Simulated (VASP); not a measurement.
A run of VASP 6.6.1:

INCAR

```
SYSTEM = CaGa7N8
PREC     = Accurate       ! precision mode
ENCUT    = 520            ! plane-wave cutoff, eV
EDIFF    = 1E-6           ! SCF threshold, eV
ISMEAR   = 0              ! smearing method
SIGMA    = 0.01           ! smearing width, eV
LREAL    = Auto         
LASPH    = .TRUE.         ! aspherical terms in the spheres
NELM     = 150            ! most SCF steps
ALGO     = Normal         ! electronic algorithm
ISIF     = 2              ! what is computed and relaxed
LWAVE    = .FALSE.        ! write WAVECAR
LCHARG   = .FALSE.        ! write CHGCAR
ISPIN    = 2              ! spin polarisation
MAGMOM   = 0.2 0 0 0 0 0 0 0 0.2 0 0 0 0.2 0.2 0.2 0 ! initial moments
LORBIT   = 11             ! projections on sites
GGA      = PE             ! functional
NBANDS   = 88             ! bands
```

KPOINTS

```
regular mesh
0
G
  3 3 3
  0 0 0
```

The input POSCAR:

```
CaGa7N8
1.0
    0.0000000000      0.0000000000      5.2431684676
   -6.4367416399      0.0000000000      0.0000000000
    3.2183708199     -5.5743817777      0.0000000000
Ca Ga N
1 7 8
Direct
    0.4929915234      0.1522046830      0.3075841066
    0.4995053112      0.1748745289      0.8320264019
    0.5028408017      0.6778596397      0.3588519053
    0.4994866616      0.6539128959      0.8320523525
    0.9960084322      0.3406197744      0.1659742298
    1.0058791046      0.3322592992      0.6677558054
    0.9960091190      0.8221950927      0.1660038932
    0.9968725352      0.8375080671      0.6782160479
    0.9307258793      0.1621025077      0.3273578815
    0.8713867806      0.1676565582      0.8346777985
    0.8706726269      0.6720540087      0.3473057664
    0.8713958158      0.6638069203      0.8346795102
    0.3597417227      0.3698521331      0.1502902895
    0.3708536375      0.3384410982      0.6801323244
    0.3597283525      0.7773023536      0.1503220935
    0.3726465989      0.8417796992      0.6868059219
```

Potentials or basis: VASP PAW PBE potentials, release 64 (Ca_sv, Ga_d, N).

Command:

```console
$ cat potpaw_PBE.64/Ca_sv/POTCAR potpaw_PBE.64/Ga_d/POTCAR potpaw_PBE.64/N/POTCAR > POTCAR
$ mpirun -np 1 vasp_std > vasp.out
```

Hardware: 1 thread of Oxide Virtual Turin-like Processor, on a shared host.

Question: Estimate the wall time of this run.

Answer: Run time: 20 min on 1 thread of Oxide Virtual Turin-like Processor (shared host), peak memory 0.51 GiB. Counts: scf iterations 17, k points 14.
